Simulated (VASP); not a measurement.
# SiO2 (Fmmm) in VASP: further runs

Runs on SiO2. Level: PBE. Tasks: single point.

All numbers are computed with VASP 6.6.1; they aren't measurements. Logs are shortened: lines on timing, memory, paths and dates and some standing lists are left out, and cuts for length are marked.

### Step 1. The cell of the first run

It takes space group Fmmm (No. 69, orthorhombic). The conventional cell has a = 5.326 Å, b = 12.589 Å, c = 12.870 Å, α = 90.00°, β = 90.00°, γ = 90.00°. Within 2.2 Å of Si (site symmetry m2m) lie 4 O at 1.62 Å. Si (site symmetry mm2) has 4 O at 1.62 Å within 2.2 Å. O (site symmetry 2/m) has 2 Si at 1.62 Å within 2.2 Å. Within 2.2 Å of O (site symmetry 2/m) lie 2 Si at 1.62 Å. Within 2.2 Å of O (site symmetry m) lie 2 Si at 1.62 Å.

### Step 2. Single point, PBE (biaxial strain in the a-b plane: +1.0 %, then relaxed in part)

Input file INCAR:

```
SYSTEM = SiO2
  PREC = Accurate
  ENCUT = 520
  EDIFF = 1E-6
  ISMEAR = 0
  SIGMA = 0.02
  LREAL = .False.
  LASPH = .True.
  NELM = 80
  ALGO = Normal
  ISIF = 2
  LWAVE = .False.
  LCHARG = .False.
  GGA = PE
  NBANDS = 44
```

Input file KPOINTS:

```
regular mesh
0
Gamma
  6 6 6
  0 0 0
```

Input file POSCAR:

```
SiO2
1.0
   -4.5503075814      4.5503075814      2.6628761947
    4.5503075814     -4.5503075814      2.6628761947
    4.4509959319      4.4509959319     -2.6628761947
Si O
4 8
Direct
    0.1770689274      0.1770689274      0.3541378548
    0.8221831732      0.1778168268      0.0000000000
    0.1778168268      0.8221831732      0.0000000000
    0.8229310726      0.8229310726      0.6458621452
    0.5000000000      0.5000000000      0.5000000000
    0.0000000000      0.5000000000      0.0000000000
    0.5000000000      0.0000000000      0.0000000000
    0.0000000000      0.0000000000      0.5000000000
    0.0003799187      0.2098954744      0.2102753932
    0.7901045256     -0.0003799187      0.7897246068
    0.2098954744      0.0003799187      0.2102753932
   -0.0003799187      0.7901045256      0.7897246068
```

Potentials or basis: VASP PAW PBE potentials, release 64 (Si, O).

Command:

```console
$ cat potpaw_PBE.64/Si/POTCAR potpaw_PBE.64/O/POTCAR > POTCAR
$ mpirun -np 1 vasp_std > vasp.out
```

OUTCAR:

```text
SYSTEM = SiO2
   PREC = Accurate
   ENCUT = 520
   EDIFF = 1E-6
   ISMEAR = 0
   LREAL = .False.
   LASPH = .True.
   NELM = 80
   ISIF = 2
   GGA = PE

 ion  position               nearest neighbor table
   1  0.177  0.177  0.354-   5 1.62   8 1.62   9 1.62  11 1.62
   2  0.822  0.178  0.000-   6 1.62   7 1.62   9 1.62  10 1.62
   3  0.178  0.822  0.000-   6 1.62   7 1.62  11 1.62  12 1.62
   4  0.823  0.823  0.646-   5 1.62   8 1.62  10 1.62  12 1.62
   5  0.500  0.500  0.500-   1 1.62   4 1.62
   6  0.000  0.500  0.000-   2 1.62   3 1.62
   7  0.500  0.000  0.000-   2 1.62   3 1.62
   8  0.000  0.000  0.500-   1 1.62   4 1.62
   9  0.000  0.210  0.210-   2 1.62   1 1.62
  10  0.790  1.000  0.790-   2 1.62   4 1.62
  11  0.210  0.000  0.210-   3 1.62   1 1.62
  12  1.000  0.790  0.790-   3 1.62   4 1.62

  LATTYP: Found a face centered orthorhombic cell.
 ALAT       =     5.3257523894
 B/A-ratio  =     2.3638571051
 C/A-ratio  =     2.4166000310

  Lattice vectors:

 A1 = (  -0.0993116495,   9.0013035133,   0.0000000000)
 A2 = (  -4.5503075814,   4.5503075814,   2.6628761947)
 A3 = (   4.4509959319,   4.4509959319,   2.6628761947)

Analysis of symmetry for initial positions (statically):
=====================================================================
 Subroutine PRICEL returns:
 Original cell was already a primitive cell.

 Routine SETGRP: Setting up the symmetry group for a
 face centered orthorhombic supercell.

 Subroutine GETGRP returns: Found  8 space group operations
 (whereof  8 operations were pure point group operations)
 out of a pool of  8 trial point group operations.

The static configuration has the point symmetry D_2h.

Analysis of symmetry for dynamics (positions and initial velocities):
=====================================================================
 Subroutine PRICEL returns:
 Original cell was already a primitive cell.

 Routine SETGRP: Setting up the symmetry group for a
 face centered orthorhombic supercell.

 Subroutine GETGRP returns: Found  8 space group operations
 (whereof  8 operations were pure point group operations)
 out of a pool of  8 trial point group operations.

The dynamic configuration has the point symmetry D_2h.

 Subroutine INISYM returns: Found  8 space group operations
 (whereof  8 operations are pure point group operations),
 and found     1 'primitive' translations

----------------------------------------------------------------------------------------

                                     Primitive cell

[... 119 lines left out ...]
   TEBEG  =    0.0;   TEEND  =   0.0 temperature during run
   PSTRESS=    0.0 pullay stress
   NELECT =      64.0000    total number of electrons
   NUPDOWN=      -1.0000    fix difference up-down
   EMIN   =  10.00;   EMAX   =-10.00  energy-range for DOS
   EFERMI =   0.00;   METHOD = LEGACY
   ISMEAR =     0;   SIGMA  =   0.02  broadening in eV -4-tet -1-fermi 0-gaus
   EFERMI_NEDOS =   21; number of points for ismear=-14 and -15
   IALGO  =     38    algorithm
   IMIX   =      4    mixing-type and parameters
     AMIX     =   0.40;   BMIX     =  1.00
     AMIX_MAG =   1.60;   BMIX_MAG =  1.00
  volume/ion in A,a.u.               =      17.98       121.32
  Fermi-wavevector in a.u.,A,eV,Ry     =   1.091856  2.063308 16.220165  1.192149
  Thomas-Fermi vector in A             =   2.228109
   LORBIT       =      0    0 simple, 1 ext, 2 COOP (PROOUT), +10 PAW based schemes
   GGA     = PE    functional components
   LHFCALC =     F    Hartree Fock is set to
   AEXX    =    0.0000 exact exchange contribution
   IVDW    =     0    specifies the selected vdW correction
   LEPSILON=     F    determine dielectric tensor
   LRPA    =     F    only Hartree local field effects (RPA)
 non-spin polarized calculation
 Gauss-broadening in eV      SIGMA  =   0.02
  energy-cutoff  :      520.00
  volume of cell :      215.73
 maximum number of plane-waves:      5826
 NGX is ok and might be reduce to    54

 number of electron      64.0000010 magnetization

 Free energy of the ion-electron system (eV)
  ---------------------------------------------------
  ext. energy  EPLUGINS =         0.00000000
  ---------------------------------------------------
  free energy    TOTEN  =       -94.83956569 eV

  energy without entropy =      -94.83956569  energy(sigma->0) =      -94.83956569

 E-fermi :  -1.0749     XC(G=0):  -7.2355

 val. band max:       -1.2369500740   @ k =   0.0000   0.0000   0.0000
 cond. band min:       4.0655357416   @ k =   0.0000   0.0000   0.0000
 fundamental gap:      5.3024858155
 Fermi energy:        -1.0748872941

 k-point     1 :       0.0000    0.0000    0.0000
  band No.  band energies     occupation
      1     -20.5585      2.00000
      2     -19.7053      2.00000
      3     -19.2375      2.00000
      4     -19.1895      2.00000
      5     -18.6199      2.00000
      6     -18.6196      2.00000
[... 1117 lines left out ...]
     43       8.9932      0.00000
     44       9.7392      0.00000

 [... further k-points ...]
[... 5 lines left out ...]
  --------------------------------------------------------------------------------------
  -------------------------------------------------------------------------------------
  Total       -1.0312276     -1.0312276     -2.8032340      1.0820598      0.0000000      0.0000000
  in kB       -7.6587203     -7.6587203    -20.8190548      8.0362406      0.0000000      0.0000000
  external PRESSURE =     -12.0454985 kB  Pullay stress =       0.0000000 kB

 VOLUME and BASIS-vectors are now :
 -----------------------------------------------------------------------------
  energy-cutoff  :      520.00
  volume of cell :      215.73
      direct lattice vectors                 reciprocal lattice vectors
    -4.550307581  4.550307581  2.662876195     0.001225864  0.111108546  0.187766897
     4.550307581 -4.550307581  2.662876195     0.111108546  0.001225864  0.187766897
     4.450995932  4.450995932 -2.662876195     0.112334410  0.112334410  0.000000000

 POSITION                                       TOTAL-FORCE (eV/Angst)
 -----------------------------------------------------------------------------------
      1.57627      1.57627      0.00000         0.018717      0.018717      0.000000
     -2.93207      2.93207      2.66288         0.020074     -0.020074      0.000000
      2.93207     -2.93207      2.66288        -0.020074      0.020074      0.000000
      2.87473      2.87473      2.66288        -0.018717     -0.018717     -0.000000
      2.22550      2.22550      1.33144         0.000000     -0.000000      0.000000
      2.27515     -2.27515      1.33144         0.000000     -0.000000      0.000000
     -2.27515      2.27515      1.33144         0.000000     -0.000000      0.000000
      2.22550      2.22550     -1.33144         0.000000     -0.000000      0.000000
      1.88930     -0.01743     -0.00000        -0.011277      0.000501      0.000000
      4.46842      2.56170      2.66288        -0.000501      0.011277      0.000000
     -0.01743      1.88930     -0.00000         0.000501     -0.011277      0.000000
      2.56170      4.46842      2.66288         0.011277     -0.000501      0.000000
 -----------------------------------------------------------------------------------
    total drift:                               -0.000000      0.000000     -0.000000

  FREE ENERGIE OF THE ION-ELECTRON SYSTEM (eV)
  ---------------------------------------------------
  free  energy   TOTEN  =       -94.8395656887 eV

  energy  without entropy=      -94.8395656887  energy(sigma->0) =      -94.83956569
```

OSZICAR:

```text
N       E                     dE             d eps       ncg     rms          rms(c)
DAV:   1     0.455939829228E+03    0.45594E+03   -0.31492E+04  4056   0.128E+03
DAV:   2    -0.654961521310E+02   -0.52144E+03   -0.50237E+03  5292   0.311E+02
DAV:   3    -0.107623883046E+03   -0.42128E+02   -0.41900E+02  4912   0.948E+01
DAV:   4    -0.108272125625E+03   -0.64824E+00   -0.64682E+00  5080   0.130E+01
DAV:   5    -0.108285122573E+03   -0.12997E-01   -0.12986E-01  4972   0.178E+00    0.291E+01
DAV:   6    -0.949015533236E+02    0.13384E+02   -0.52634E+01  4644   0.328E+01    0.134E+01
DAV:   7    -0.948769800582E+02    0.24573E-01   -0.15087E+00  5008   0.493E+00    0.496E+00
DAV:   8    -0.948376564640E+02    0.39324E-01   -0.74614E-02  4988   0.166E+00    0.192E+00
DAV:   9    -0.948358323801E+02    0.18241E-02   -0.47997E-02  5032   0.122E+00    0.419E-01
DAV:  10    -0.948398510644E+02   -0.40187E-02   -0.49539E-03  4368   0.324E-01    0.130E-01
DAV:  11    -0.948396069776E+02    0.24409E-03   -0.17240E-03  4440   0.218E-01    0.508E-02
DAV:  12    -0.948395848616E+02    0.22116E-04   -0.52071E-05  5056   0.404E-02    0.341E-02
DAV:  13    -0.948395687897E+02    0.16072E-04   -0.95688E-06  4392   0.183E-02    0.102E-02
DAV:  14    -0.948395657991E+02    0.29907E-05   -0.20303E-06  3452   0.729E-03    0.229E-03
DAV:  15    -0.948395656887E+02    0.11033E-06   -0.15140E-07  3344   0.297E-03
   1 F= -.94839566E+02 E0= -.94839566E+02  d E =-.159166E-32
```

Run time: 5.7 min. Hardware: 1 thread of Intel Xeon 6975P-C (Granite Rapids), shared host; peak memory 0.55 GiB.

What came out:

| Quantity | Value |
| --- | --- |
| Free energy | -94.8396 eV |
| Pressure | -1.2 GPa |
| Largest force | 0.028 eV/Å |
| Band gap on the k mesh | 5.30 eV |

Forces on the atoms (eV/Å):
```
Si   0.019  0.019  0.000
Si   0.020 -0.020  0.000
Si  -0.020  0.020  0.000
Si  -0.019 -0.019  0.000
O    0.000  0.000  0.000
O    0.000  0.000  0.000
O    0.000  0.000  0.000
O    0.000  0.000  0.000
O   -0.011  0.001  0.000
O   -0.001  0.011  0.000
O    0.001 -0.011  0.000
O    0.011 -0.001  0.000
```

Caveat: the cell differs from its parent crystal (biaxial strain in the a-b plane: +1.0 %, then relaxed in part).

### Step 3. Single point, PBE

Input file INCAR:

```
  PREC = Accurate
  ENCUT = 520
  EDIFF = 1E-6
  ISMEAR = 0
  SIGMA = 0.02
  LREAL = False
  LASPH = True
  NELM = 100
  ALGO = Normal
  ISIF = 2
  LWAVE = False
  LCHARG = False
  GGA = PE
  NBANDS = 44
```

Input file KPOINTS:

```
Automatic mesh
0
Gamma
  6 6 6
```

POSCAR is that of step 2.

Potentials or basis: VASP PAW PBE potentials, release 64 (Si, O).

Command:

```console
$ cat potpaw_PBE.64/Si/POTCAR potpaw_PBE.64/O/POTCAR > POTCAR
$ mpirun -np 1 vasp_std > vasp.out
```

OUTCAR:

```text
PREC = Accurate
   ENCUT = 520
   EDIFF = 1E-6
   ISMEAR = 0
   LREAL = False
   LASPH = True
   NELM = 100
   ISIF = 2
   GGA = PE

 ion  position               nearest neighbor table
   1  0.177  0.177  0.354-   5 1.62   8 1.62   9 1.62  11 1.62
   2  0.822  0.178  0.000-   6 1.62   7 1.62   9 1.62  10 1.62
   3  0.178  0.822  0.000-   6 1.62   7 1.62  11 1.62  12 1.62
   4  0.823  0.823  0.646-   5 1.62   8 1.62  10 1.62  12 1.62
   5  0.500  0.500  0.500-   1 1.62   4 1.62
   6  0.000  0.500  0.000-   2 1.62   3 1.62
   7  0.500  0.000  0.000-   2 1.62   3 1.62
   8  0.000  0.000  0.500-   1 1.62   4 1.62
   9  0.000  0.210  0.210-   2 1.62   1 1.62
  10  0.790  1.000  0.790-   2 1.62   4 1.62
  11  0.210  0.000  0.210-   3 1.62   1 1.62
  12  1.000  0.790  0.790-   3 1.62   4 1.62

  LATTYP: Found a face centered orthorhombic cell.
 ALAT       =     5.3257523894
 B/A-ratio  =     2.3638571051
 C/A-ratio  =     2.4166000310

[... 204 lines left out ...]
 cond. band min:       4.0655357416   @ k =   0.0000   0.0000   0.0000
 fundamental gap:      5.3024858155
 Fermi energy:        -1.0748872941

 k-point     1 :       0.0000    0.0000    0.0000
  band No.  band energies     occupation
      1     -20.5585      2.00000
      2     -19.7053      2.00000
      3     -19.2375      2.00000
      4     -19.1895      2.00000
      5     -18.6199      2.00000
      6     -18.6196      2.00000
[... 1117 lines left out ...]
     43       8.9932      0.00000
     44       9.7392      0.00000

 [... further k-points ...]
[... 5 lines left out ...]
  --------------------------------------------------------------------------------------
  -------------------------------------------------------------------------------------
  Total       -1.0312276     -1.0312276     -2.8032340      1.0820598      0.0000000      0.0000000
  in kB       -7.6587203     -7.6587203    -20.8190548      8.0362406      0.0000000      0.0000000
  external PRESSURE =     -12.0454985 kB  Pullay stress =       0.0000000 kB

 VOLUME and BASIS-vectors are now :
 -----------------------------------------------------------------------------
  energy-cutoff  :      520.00
  volume of cell :      215.73
      direct lattice vectors                 reciprocal lattice vectors
    -4.550307581  4.550307581  2.662876195     0.001225864  0.111108546  0.187766897
     4.550307581 -4.550307581  2.662876195     0.111108546  0.001225864  0.187766897
     4.450995932  4.450995932 -2.662876195     0.112334410  0.112334410  0.000000000

 POSITION                                       TOTAL-FORCE (eV/Angst)
 -----------------------------------------------------------------------------------
      1.57627      1.57627      0.00000         0.018717      0.018717      0.000000
     -2.93207      2.93207      2.66288         0.020074     -0.020074      0.000000
      2.93207     -2.93207      2.66288        -0.020074      0.020074      0.000000
      2.87473      2.87473      2.66288        -0.018717     -0.018717     -0.000000
      2.22550      2.22550      1.33144         0.000000     -0.000000      0.000000
      2.27515     -2.27515      1.33144         0.000000     -0.000000      0.000000
     -2.27515      2.27515      1.33144         0.000000     -0.000000      0.000000
      2.22550      2.22550     -1.33144         0.000000     -0.000000      0.000000
      1.88930     -0.01743     -0.00000        -0.011277      0.000501      0.000000
      4.46842      2.56170      2.66288        -0.000501      0.011277      0.000000
     -0.01743      1.88930     -0.00000         0.000501     -0.011277      0.000000
      2.56170      4.46842      2.66288         0.011277     -0.000501      0.000000
 -----------------------------------------------------------------------------------
    total drift:                               -0.000000      0.000000     -0.000000

  FREE ENERGIE OF THE ION-ELECTRON SYSTEM (eV)
  ---------------------------------------------------
  free  energy   TOTEN  =       -94.8395656887 eV

  energy  without entropy=      -94.8395656887  energy(sigma->0) =      -94.83956569
```

OSZICAR:

```text
N       E                     dE             d eps       ncg     rms          rms(c)
DAV:   1     0.455939829228E+03    0.45594E+03   -0.31492E+04  4056   0.128E+03
DAV:   2    -0.654961521310E+02   -0.52144E+03   -0.50237E+03  5292   0.311E+02
DAV:   3    -0.107623883046E+03   -0.42128E+02   -0.41900E+02  4912   0.948E+01
DAV:   4    -0.108272125625E+03   -0.64824E+00   -0.64682E+00  5080   0.130E+01
DAV:   5    -0.108285122573E+03   -0.12997E-01   -0.12986E-01  4972   0.178E+00    0.291E+01
DAV:   6    -0.949015533236E+02    0.13384E+02   -0.52634E+01  4644   0.328E+01    0.134E+01
DAV:   7    -0.948769800582E+02    0.24573E-01   -0.15087E+00  5008   0.493E+00    0.496E+00
DAV:   8    -0.948376564640E+02    0.39324E-01   -0.74614E-02  4988   0.166E+00    0.192E+00
DAV:   9    -0.948358323801E+02    0.18241E-02   -0.47997E-02  5032   0.122E+00    0.419E-01
DAV:  10    -0.948398510644E+02   -0.40187E-02   -0.49539E-03  4368   0.324E-01    0.130E-01
DAV:  11    -0.948396069776E+02    0.24409E-03   -0.17240E-03  4440   0.218E-01    0.508E-02
DAV:  12    -0.948395848616E+02    0.22116E-04   -0.52071E-05  5056   0.404E-02    0.341E-02
DAV:  13    -0.948395687897E+02    0.16072E-04   -0.95688E-06  4392   0.183E-02    0.102E-02
DAV:  14    -0.948395657991E+02    0.29907E-05   -0.20303E-06  3452   0.729E-03    0.229E-03
DAV:  15    -0.948395656887E+02    0.11033E-06   -0.15140E-07  3344   0.297E-03
   1 F= -.94839566E+02 E0= -.94839566E+02  d E =-.159166E-32
```

Wall time 4.8 min (1 thread of Intel Xeon 6975P-C (Granite Rapids), shared host); peak memory 0.55 GiB.

Results:

```
Free energy            : -94.8396 eV
Pressure               : -1.2 GPa
Largest force          : 0.028 eV/Å
Band gap on the k mesh : 5.30 eV
```

Forces on the atoms (eV/Å):
```
Si   0.019  0.019  0.000
Si   0.020 -0.020  0.000
Si  -0.020  0.020  0.000
Si  -0.019 -0.019  0.000
O    0.000  0.000  0.000
O    0.000  0.000  0.000
O    0.000  0.000  0.000
O    0.000  0.000  0.000
O   -0.011  0.001  0.000
O   -0.001  0.011  0.000
O    0.001 -0.011  0.000
O    0.011 -0.001  0.000
```

Stress tensor (GPa, compression positive):
```
-0.77  0.80  0.00
 0.80 -0.77  0.00
 0.00  0.00 -2.08
```

Levels at points of the mesh, in eV from the valence-band top:
| k point | band 29 | band 30 | band 31 | band 32 | band 33 | band 34 | band 35 | band 36 |
| --- | --- | --- | --- | --- | --- | --- | --- | --- |
| (0.00, 0.00, 0.00) | -0.81 | -0.71 | -0.05 | 0.00 | 5.30 | 8.10 | 8.25 | 8.57 |
| (0.50, 0.00, 0.00) | -1.05 | -0.73 | -0.56 | -0.25 | 7.43 | 7.65 | 8.55 | 8.63 |
| (0.50, 0.50, 0.00) | -0.41 | -0.40 | -0.40 | -0.28 | 6.47 | 6.77 | 8.39 | 8.55 |
| (0.00, 0.00, 0.50) | -0.46 | -0.41 | -0.35 | -0.26 | 6.43 | 6.87 | 8.29 | 8.78 |
| (0.50, 0.50, 0.50) | -1.00 | -0.18 | -0.02 | -0.02 | 7.28 | 7.36 | 7.58 | 8.01 |

A k mesh can miss the band edges.
